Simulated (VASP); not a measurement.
Input of a VASP 6.6.1 run:

INCAR

```
ALGO     = Fast           # electronic algorithm
EDIFF    = 1E-6           # SCF threshold, eV
ENCUT    = 520            # plane-wave cutoff, eV
GGA      = PE             # functional
ISIF     = 2              # what is computed and relaxed
ISMEAR   = 0              # smearing method
LASPH    = T              # aspherical terms in the spheres
LCHARG   = F              # write CHGCAR
LREAL    = F              # projectors in reciprocal space
LWAVE    = F              # write WAVECAR
NBANDS   = 7              # bands
NELM     = 100            # most SCF steps
PREC     = Accurate       # precision mode
SIGMA    = 0.1            # smearing width, eV
```

KPOINTS

```
k-points
0
Gamma
  10 10 8
```

Contents of POSCAR:

```
Be
1.0
    2.0258398565      0.0000000000      0.0000000000
    0.0000000000      2.0258398565      0.0000000000
    0.0000000000      0.0000000000      2.6124582519
Be
1
Direct
    0.0000000000      0.0000000000      0.0000000000
```

Potentials or basis: VASP PAW PBE potentials, release 64 (Be).

The run is started by

```console
$ cat potpaw_PBE.64/Be/POTCAR > POTCAR
$ mpirun -np 1 vasp_std > vasp.out
```

(1) What does it give for the band gap on the k mesh?

(2) Predict the pressure.

Results:

(1) zero (bands 1 and 2 overlap by 9.06 eV).

(2) 0.2 GPa.

The PBE single point behind this took 3.6 s of wall time on one MPI rank of AMD EPYC 7R13 (Zen 3). The host was shared with other jobs, which can slow a run.
